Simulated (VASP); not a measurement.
# Y2Se (R-3m) in VASP: single point with PBE

Aim: the single point of Y2Se with PBE.

Program: VASP 6.6.1. These are calculated values, not measurements. Logs are shortened: lines on timing, memory, paths and dates and some standing lists are left out, and cuts for length are marked.

### Step 1. The cell of the first run

The structure is trigonal, space group R-3m (No. 166). Conventional cell: a = 3.897 Å, b = 3.897 Å, c = 19.305 Å, α = 90.00°, β = 90.00°, γ = 120.00°. Within 3.9 Å of Y (site symmetry 3m) lie 3 Se at 2.85 Å and 9 Y at 3.70 to 3.90 Å. Within 3.9 Å of Se (site symmetry -3m) lie 6 Y at 2.85 Å and 6 Se at 3.90 Å.

The cell was generated, and may not be a known phase.

### Step 2. Single point, PBE

Contents of INCAR:

```
PREC = Accurate
ENCUT = 500
EDIFF = 1E-6
ISMEAR = 0
SIGMA = 0.1
LREAL = F
LASPH = T
NELM = 120
ALGO = Normal
ISIF = 2
LWAVE = F
LCHARG = F
GGA = PE
NBANDS = 21
GGA_COMPAT = F
```

Contents of KPOINTS:

```
regular mesh
0
Gamma
  6 6 6
```

Contents of POSCAR:

```
Y2Se
1.0
    1.9482547360      1.1248253963      6.4350193361
   -1.9482547360      1.1248253963      6.4350193361
    0.0000000000     -2.2496507926      6.4350193361
Y Se
2 1
Direct
    0.7571105141      0.7571105141      0.7571105141
    0.2428894859      0.2428894859      0.2428894859
    0.0000000000      0.0000000000      0.0000000000
```

Potentials or basis: VASP PAW PBE potentials, release 64 (Y_sv, Se).

Launch:

```console
> cat potpaw_PBE.64/Y_sv/POTCAR potpaw_PBE.64/Se/POTCAR > POTCAR
> mpirun -np 1 vasp_std > vasp.out
```

OUTCAR:

```text
PREC = Accurate
   ENCUT = 500
   EDIFF = 1E-6
   ISMEAR = 0
   LREAL = F
   LASPH = T
   NELM = 120
   ISIF = 2
   GGA = PE

 ion  position               nearest neighbor table
   1  0.757  0.757  0.757-   3 2.85   3 2.85   3 2.85   2 3.70   2 3.70   2 3.70   2 4.15   2 4.15
                             2 4.15
   2  0.243  0.243  0.243-   3 2.85   3 2.85   3 2.85   1 3.70   1 3.70   1 3.70   1 4.15   1 4.15
                             1 4.15
   3  0.000  0.000  0.000-   1 2.85   1 2.85   2 2.85   2 2.85   1 2.85   2 2.85

  LATTYP: Found a trigonal (rhomboedric) cell.
 ALAT       =     6.8169203123
 COS(alpha) =     0.8366402567

  Lattice vectors:

 A1 = (   1.9482547360,   1.1248253963,   6.4350193361)
 A2 = (  -1.9482547360,   1.1248253963,   6.4350193361)
 A3 = (   0.0000000000,  -2.2496507926,   6.4350193361)

Analysis of symmetry for initial positions (statically):
=====================================================================
 Subroutine PRICEL returns:
 Original cell was already a primitive cell.

 Routine SETGRP: Setting up the symmetry group for a
 trigonal (rhombohedral) supercell.

 Subroutine GETGRP returns: Found 12 space group operations
 (whereof 12 operations were pure point group operations)
 out of a pool of 12 trial point group operations.

The static configuration has the point symmetry D_3d.

Analysis of symmetry for dynamics (positions and initial velocities):
=====================================================================
 Subroutine PRICEL returns:
 Original cell was already a primitive cell.

 Routine SETGRP: Setting up the symmetry group for a
 trigonal (rhombohedral) supercell.

 Subroutine GETGRP returns: Found 12 space group operations
 (whereof 12 operations were pure point group operations)
 out of a pool of 12 trial point group operations.

The dynamic configuration has the point symmetry D_3d.

 Subroutine INISYM returns: Found 12 space group operations
 (whereof 12 operations are pure point group operations),
 and found     1 'primitive' translations

----------------------------------------------------------------------------------------

                                     Primitive cell

  volume of cell :      84.6120

  direct lattice vectors                    reciprocal lattice vectors
     1.948254736  1.124825396  6.435019336     0.256639951  0.148171145  0.051799896
    -1.948254736  1.124825396  6.435019336    -0.256639951  0.148171145  0.051799896
     0.000000000 -2.249650793  6.435019336     0.000000000 -0.296342290  0.051799896

  length of vectors
     6.816920312  6.816920312  6.816920312     0.300835473  0.300835473  0.300835473

  position of ions in fractional coordinates (direct lattice)
     0.757110514  0.757110514  0.757110514
     0.242889486  0.242889486  0.242889486
     0.000000000  0.000000000  0.000000000

  ion indices of the primitive-cell ions
   primitive index   ion index
                 1           1
                 2           2
                 3           3

----------------------------------------------------------------------------------------

 KPOINTS: regular mesh

Automatic generation of k-mesh.
 Grid dimensions read from file:
 generate k-points for:    6    6    6

 Generating k-lattice:

  Cartesian coordinates                     Fractional coordinates (reciprocal lattice)
     0.042773325  0.024695191  0.008633316     0.166666667 -0.000000000 -0.000000000
    -0.042773325  0.024695191  0.008633316    -0.000000000  0.166666667 -0.000000000
     0.000000000 -0.049390382  0.008633316    -0.000000000 -0.000000000  0.166666667

  Length of vectors
     0.050139246  0.050139246  0.050139246

  Shift w.r.t. Gamma in fractional coordinates (k-lattice)
     0.000000000  0.000000000  0.000000000

 Subroutine IBZKPT returns following result:
 ===========================================

 Found     32 irreducible k-points:

 Following reciprocal coordinates:
            Coordinates               Weight
  0.000000  0.000000  0.000000      1.000000
  0.166667  0.000000 -0.000000      6.000000
  0.333333 -0.000000 -0.000000      6.000000
  0.500000  0.000000 -0.000000      3.000000
  0.166667  0.166667 -0.000000      6.000000
  0.333333  0.166667 -0.000000     12.000000
[... 16 lines left out ...]
  0.500000  0.500000  0.166667      6.000000
 -0.333333  0.500000  0.166667     12.000000
 [... further k-points ...]
   k-points           NKPTS =     32   k-points in BZ     NKDIM =     32   number of bands    NBANDS=     21
   number of dos      NEDOS =    301   number of ions     NIONS =      3
   total plane-waves  NPLWV = 125000
   dimension x,y,z NGX =    50 NGY =   50 NGZ =   50
   dimension x,y,z NGXF=   100 NGYF=  100 NGZF=  100
   ions per type =               2   1
   NGX,Y,Z   is equivalent  to a cutoff of  12.19, 12.19, 12.19 a.u.
   NGXF,Y,Z  is equivalent  to a cutoff of  24.39, 24.39, 24.39 a.u.
 SYSTEM =  unknown system
   PREC   = accura    normal or accurate (medium, high low for compatibility)
   ISTART =      0    job   : 0-new  1-cont  2-samecut
   ICHARG =      2    charge: 1-file 2-atom 10-const
   ISPIN  =      1    spin polarized calculation?
   LNONCOLLINEAR =      F non collinear calculations
   LSORBIT =      F    spin-orbit coupling
   LASPH  =      T    aspherical Exc in radial PAW
   ENCUT  =  500.0 eV  36.75 Ry    6.06 a.u.  12.43 12.43 12.43*2*pi/ulx,y,z
   NELM   =    120;   NELMIN=  2; NELMDL= -5     # of ELM steps
   EDIFF  = 0.1E-05   stopping-criterion for ELM
   LREAL  =      F    real-space projection
   EDIFFG = 0.1E-04   stopping-criterion for IOM
   NSW    =      0    number of steps for IOM
   IBRION =     -1    ionic relax: 0-MD 1-quasi-New 2-CG
   NFREE  =      0    steps in history (QN), initial steepest desc. (CG)
   ISIF   =      2    stress and relaxation
   ISYM   =      2    0-nonsym 1-usesym 2-fastsym
   POTIM  = 0.5000    time-step for ionic-motion
   TEBEG  =    0.0;   TEEND  =   0.0 temperature during run
   PSTRESS=    0.0 pullay stress
   NELECT =      28.0000    total number of electrons
   NUPDOWN=      -1.0000    fix difference up-down
   EMIN   =  10.00;   EMAX   =-10.00  energy-range for DOS
   EFERMI =   0.00;   METHOD = LEGACY
   ISMEAR =     0;   SIGMA  =   0.10  broadening in eV -4-tet -1-fermi 0-gaus
   EFERMI_NEDOS =   21; number of points for ismear=-14 and -15
   IALGO  =     38    algorithm
   IMIX   =      4    mixing-type and parameters
     AMIX     =   0.40;   BMIX     =  1.00
     AMIX_MAG =   1.60;   BMIX_MAG =  1.00
  volume/ion in A,a.u.               =      28.20       190.33
  Fermi-wavevector in a.u.,A,eV,Ry     =   1.132357  2.139845 17.445843  1.282233
  Thomas-Fermi vector in A             =   2.269058
   LORBIT       =      0    0 simple, 1 ext, 2 COOP (PROOUT), +10 PAW based schemes
   GGA     = PE    functional components
   LHFCALC =     F    Hartree Fock is set to
   AEXX    =    0.0000 exact exchange contribution
   IVDW    =     0    specifies the selected vdW correction
   LEPSILON=     F    determine dielectric tensor
   LRPA    =     F    only Hartree local field effects (RPA)
 non-spin polarized calculation
 Gauss-broadening in eV      SIGMA  =   0.10
  energy-cutoff  :      500.00
  volume of cell :       84.61
 maximum number of plane-waves:      2169
 NGX is ok and might be reduce to    50

 number of electron      28.0000000 magnetization

 Free energy of the ion-electron system (eV)
  ---------------------------------------------------
  ext. energy  EPLUGINS =         0.00000000
  ---------------------------------------------------
  free energy    TOTEN  =       -19.77028479 eV

  energy without entropy =      -19.75716434  energy(sigma->0) =      -19.76372456

 E-fermi :   4.2390     XC(G=0):  -9.6481

 val. band max:        4.1819397264   @ k =  -0.1667   0.1667   0.0000
 cond. band min:       4.2457321535   @ k =  -0.3333   0.3333   0.1667
 fundamental gap:      0.0637924271
 Fermi energy:         4.2390388082

 k-point     1 :       0.0000    0.0000    0.0000
  band No.  band energies     occupation
      1     -38.9854      2.00000
      2     -38.9589      2.00000
      3     -19.2001      2.00000
      4     -18.8850      2.00000
      5     -18.8850      2.00000
      6     -18.8775      2.00000
[... 13 lines left out ...]
     20       6.8243      0.00000
     21       6.8243      0.00000

 k-point     2 :       0.1667    0.0000   -0.0000
  band No.  band energies     occupation
      1     -38.9798      2.00000
      2     -38.9567      2.00000
      3     -19.1644      2.00000
      4     -18.9475      2.00000
      5     -18.9132      2.00000
      6     -18.8966      2.00000
[... 13 lines left out ...]
     20       6.9857      0.00000
     21       7.0814      0.00000

 k-point     3 :       0.3333   -0.0000   -0.0000
  band No.  band energies     occupation
      1     -38.9673      2.00000
      2     -38.9535      2.00000
      3     -19.0805      2.00000
      4     -19.0499      2.00000
      5     -19.0359      2.00000
      6     -18.9191      2.00000
[... 13 lines left out ...]
     20       7.4522      0.00000
     21       7.5162      0.00000
[... 457 lines left out ...]
 k-point    23 :       0.5000    0.5000    0.1667
  band No.  band energies     occupation
      1     -38.9655      2.00000
      2     -38.9552      2.00000
      3     -19.1256      2.00000
      4     -19.0849      2.00000
      5     -18.9586      2.00000
      6     -18.9371      2.00000
[... 13 lines left out ...]
     20       7.5853      0.00000
     21       7.6680      0.00000

 k-point    24 :      -0.3333    0.5000    0.1667
  band No.  band energies     occupation
      1     -38.9594      2.00000
      2     -38.9535      2.00000
      3     -19.1402      2.00000
      4     -19.0940      2.00000
      5     -18.9772      2.00000
      6     -18.9497      2.00000
[... 13 lines left out ...]
     20       7.7947      0.00000
     21       8.0183      0.00000

 [... further k-points ...]

------------------------ aborting loop because EDIFF is reached ----------------------------------------

  FORCE on cell =-STRESS in cart. coord.  units (eV):
  Direction    XX          YY          ZZ          XY          YZ          ZX
  --------------------------------------------------------------------------------------
  -------------------------------------------------------------------------------------
  Total       -0.1565906     -0.1565906     -0.1815003      0.0000000      0.0000000      0.0000000
  in kB       -2.9651333     -2.9651333     -3.4368130      0.0000000      0.0000000      0.0000000
  external PRESSURE =      -3.1223599 kB  Pullay stress =       0.0000000 kB

 VOLUME and BASIS-vectors are now :
 -----------------------------------------------------------------------------
  energy-cutoff  :      500.00
  volume of cell :       84.61
      direct lattice vectors                 reciprocal lattice vectors
     1.948254736  1.124825396  6.435019336     0.256639951  0.148171145  0.051799896
    -1.948254736  1.124825396  6.435019336    -0.256639951  0.148171145  0.051799896
     0.000000000 -2.249650793  6.435019336     0.000000000 -0.296342290  0.051799896

 POSITION                                       TOTAL-FORCE (eV/Angst)
 -----------------------------------------------------------------------------------
      0.00000      0.00000     14.61606         0.000000      0.000000      0.005285
      0.00000      0.00000      4.68900         0.000000      0.000000     -0.005285
      0.00000      0.00000      0.00000        -0.000000      0.000000      0.000000
 -----------------------------------------------------------------------------------
    total drift:                               -0.000000     -0.000000      0.000000

  FREE ENERGIE OF THE ION-ELECTRON SYSTEM (eV)
  ---------------------------------------------------
  free  energy   TOTEN  =       -19.7702847916 eV

  energy  without entropy=      -19.7571643361  energy(sigma->0) =      -19.76372456
```

It took 1.8 min on 1 thread of Intel Xeon 8481C, shared host; peak memory 0.39 GiB.

What came out:

```yaml
Free_energy: -19.7703 eV
Pressure: -0.3 GPa
Largest_force: 0.005 eV/Å
Band_gap_on_the_k_mesh: zero (bands 14 and 15 overlap by 0.85 eV)
```

Forces on the atoms (eV/Å):
```
Y    0.000  0.000  0.005
Y    0.000  0.000 -0.005
Se   0.000  0.000  0.000
```

Levels at points of the mesh, in eV from the Fermi level:
| k point | band 12 | band 13 | band 14 | band 15 | band 16 | band 17 |
| --- | --- | --- | --- | --- | --- | --- |
| (0.00, 0.00, 0.00) | -3.49 | -2.84 | 0.69 | 0.84 | 0.84 | 1.34 |
| (0.50, 0.00, 0.00) | -3.90 | -1.33 | -0.69 | 0.17 | 0.69 | 1.60 |
| (0.50, 0.50, 0.00) | -3.95 | -1.34 | -0.80 | 0.32 | 1.72 | 2.47 |
| (0.50, 0.50, 0.50) | -3.44 | -1.08 | -1.05 | 0.92 | 0.92 | 1.65 |

The gap in the log of VASP goes by the Fermi energy; the results here count the filled bands.